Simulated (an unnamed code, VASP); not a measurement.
## Si2W: VASP beside the unnamed code

INCAR

```
  PREC = Accurate
  ENCUT = 520
  EDIFF = 1E-6
  ISMEAR = 0
  SIGMA = 0.03
  LREAL = F
  LASPH = T
  NELM = 60
  ALGO = Normal
  ISIF = 2
  LWAVE = F
  LCHARG = F
  NBANDS = 43
```

Contents of KPOINTS:

```
Automatic mesh
0
Gamma
  9 9 6
```

Contents of POSCAR:

```
Si2W
1.0
    4.5927688295      0.0000000000      0.0000000000
   -2.2963844148      3.9774544801      0.0000000000
    0.0000000000      0.0000000000      6.4496252673
Si W
6 3
Direct
    0.8572664714      0.7145329428      0.5000000000
    0.1427335286      0.8572664714      0.8333333333
    0.7145329428      0.8572664714      0.1666666667
    0.1427335286      0.2854670572      0.5000000000
    0.8572664714      0.1427335286      0.8333333333
    0.2854670572      0.1427335286      0.1666666667
    0.0000000000      0.5000000000      0.1666666667
    0.5000000000      0.5000000000      0.8333333333
    0.5000000000      0.0000000000      0.5000000000
```

Input for the unnamed code:

```yaml
crystal:
  lattice:
    - [4.5927688295, 0.0, 0.0]
    - [-2.2963844148, 3.9774544801, 0.0]
    - [0.0, 0.0, 6.4496252673]
  atoms:
    - { symbol: Si, position: [0.8572664714, 0.7145329428, 0.5] }
    - { symbol: Si, position: [0.1427335286, 0.8572664714, 0.8333333333] }
    - { symbol: Si, position: [0.7145329428, 0.8572664714, 0.1666666667] }
    - { symbol: Si, position: [0.1427335286, 0.2854670572, 0.5] }
    - { symbol: Si, position: [0.8572664714, 0.1427335286, 0.8333333333] }
    - { symbol: Si, position: [0.2854670572, 0.1427335286, 0.1666666667] }
    - { symbol: W, position: [0.0, 0.5, 0.1666666667] }
    - { symbol: W, position: [0.5, 0.5, 0.8333333333] }
    - { symbol: W, position: [0.5, 0.0, 0.5] }
basis:
  ecutwfc: 420
kpoints:
  mp_grid: { grid: [9, 9, 6] }
hamiltonian:
  xc: lda
  pseudopotentials: { kind: paw, paw: { folder: soft_1 } }
scf:
  occupations: { method: gaussian, width: 0.03 }
output:
  forces: true
  stress: true
  eigenvalues: true
```

Alike in both runs: task single point; functional LDA; k mesh 9 × 9 × 6; occupations gaussian, width 0.03 eV; no spin polarisation.

```csv
,VASP,unnamed code
version,VASP 6.6.1,unnamed code
potentials or method,"VASP PAW LDA potentials, release 64 (Si, W_sv), cutoff 520 eV","scalar-relativistic, plane waves, PAW"
valence electrons in the cell,66,66
```

VASP gave:

```
gap on the k mesh at the Fermi level (eV)                     : none
pressure (GPa)                                                : 5.3
traceless stress, the component that is largest in VASP (GPa) : 0.08
rms of the force components (eV/Å)                            : 1.682
```

Q: What did the unnamed code give for the same quantities?

A: gap on the k mesh at the Fermi level (eV): none; pressure (GPa): 4.7; traceless stress, the component that is largest in VASP (GPa): 0.13; rms of the force components (eV/Å): 1.684.

LDA's correlation is that of Perdew and Zunger in VASP and of Perdew and Wang (1992) in the unnamed code. Atom by atom the forces differ by 0.002 eV/Å (rms over components). A gap of «none» marks a metal or a gap that the smearing closes.

Spin-orbit coupling is off throughout.

How long it took:

- unnamed code: 13 s of wall time on 4 threads of an Arm Neoverse N1, started by `dft run input.yaml --threads 4 --pin off --max-ram 8192MiB --backend cpu --events-out ev --progress --plain --runs-dir out`.

Each run was timed once on a host shared with other jobs, which can slow it. A run may also have computed things that aren't shown. The unnamed code was a development build. These times show the scale of the cost.
